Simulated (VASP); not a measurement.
Here is a VASP 6.6.1 calculation.

Contents of INCAR:

```
SYSTEM = B15As16H
ALGO     = Normal         ! electronic algorithm
EDIFF    = 1E-6           ! SCF threshold, eV
ENCUT    = 420            ! plane-wave cutoff, eV
GGA      = PE             ! functional
GGA_COMPAT= .False.      
ISIF     = 2              ! what is computed and relaxed
ISMEAR   = 0              ! smearing method
LASPH    = .True.         ! aspherical terms in the spheres
LCHARG   = .True.         ! write CHGCAR
LELF     = .True.         ! ELF
LREAL    = Auto         
LVHAR    = .True.       
LWAVE    = .False.        ! write WAVECAR
NBANDS   = 85             ! bands
NELECT   = 128.0        
NELM     = 120            ! most SCF steps
PREC     = Accurate       ! precision mode
SIGMA    = 0.01           ! smearing width, eV
```

File KPOINTS:

```
Automatic mesh
0
Gamma
  1 1 1
  0.25 0.25 0.25
```

The input POSCAR:

```
B15As16H
1.0
   -4.8093417967      4.8093417967     -4.8093417967
    4.8093417967      4.8093417967      4.8093417967
    4.8093417967     -4.8093417967     -4.8093417967
B As H
15 16 1
Direct
    0.0020013947     -0.0000638871      0.7510161587
   -0.0040069772      0.2470842067      0.4983448298
    0.0021539371      0.4997255301      0.2513980660
    0.0028031225      0.7462651101     -0.0023729451
    0.2493766855     -0.0056729881      0.4985852704
    0.2487645516      0.2468054315      0.2452323040
    0.2549692262      0.5002764110      0.0054714212
    0.2553728330      0.7544970496      0.7518717933
    0.5018602631      0.0002699085      0.2515008137
    0.5024399427      0.2531494591      0.0056269567
    0.5023333537      0.7543516128      0.5044865016
    0.7482551017      0.0008195630     -0.0022433357
    0.7564255480      0.2531724947      0.7517160590
    0.7563963780      0.5004102754      0.5044438001
    0.7482850966      0.7461097298      0.2520338107
   -0.0010695922     -0.0030514937     -0.0027578828
    0.0034170351      0.2498481442      0.7531554122
    0.0036421297      0.5020701026      0.5014055970
   -0.0007606542      0.7461966326      0.2485267979
    0.2520422425      0.0015506583      0.7533160197
    0.2315799912      0.2296706622      0.4809313872
    0.2520593066      0.5018472449      0.2527806844
    0.2536208043      0.7503192566      0.0016827063
    0.5040712322      0.0014908794      0.5013352712
    0.5038492441      0.2501078062      0.2528588782
    0.5012093153      0.4992141519     -0.0033650062
    0.5013519016      0.7453832385      0.7506509509
    0.7480332980     -0.0030761387      0.2484524144
    0.7523284319      0.2515086060      0.0015934593
    0.7474490949      0.4992900876      0.7506502051
    0.7521769480      0.7502134987      0.5027786723
    0.4130136688      0.4118551036      0.6614966005
```

Potentials or basis: VASP PAW PBE potentials, release 64 (B, As, H).

Launch:

```console
$ cat potpaw_PBE.64/B/POTCAR potpaw_PBE.64/As/POTCAR potpaw_PBE.64/H/POTCAR > POTCAR
$ mpirun -np 1 vasp_std > vasp.out
```

Task: What does it give for the largest force?

Result: 0.093 eV/Å.

Forces on the atoms (eV/Å):
```
B   -0.006  0.006  0.011
B   -0.013 -0.004 -0.007
B    0.001  0.000 -0.001
B    0.022  0.002 -0.001
B   -0.003 -0.015  0.014
B   -0.001  0.008 -0.002
B    0.009 -0.005 -0.010
B    0.002 -0.020  0.015
B   -0.009 -0.018  0.004
B    0.001 -0.014 -0.007
B   -0.020  0.006  0.001
B   -0.015  0.003 -0.023
B   -0.009 -0.017 -0.007
B    0.001  0.000  0.008
B    0.009  0.020  0.003
As  -0.002  0.006  0.002
As   0.011  0.019  0.001
As   0.002 -0.011 -0.001
As  -0.015 -0.006 -0.009
As  -0.008  0.014 -0.006
As  -0.026 -0.021  0.021
As   0.005  0.001  0.002
As  -0.002 -0.004  0.006
As   0.022 -0.001  0.004
As  -0.003  0.005 -0.007
As  -0.031  0.030  0.026
As  -0.017 -0.020 -0.026
As   0.018  0.007  0.019
As   0.008  0.002  0.005
As   0.021 -0.024  0.030
As  -0.006 -0.005 -0.009
H    0.054  0.054 -0.054
```

Caveat: the k points lie up to 0.92 Å⁻¹ apart, too coarse for converged energies, forces and pressures; the cell carries a net charge on a neutralising background, which shifts energy and pressure.

Run time: the PBE single point behind this (32 atoms in its input) took 81 s of wall time on one MPI rank of Intel Xeon 8259CL. The host was shared with other jobs, which can slow a run.
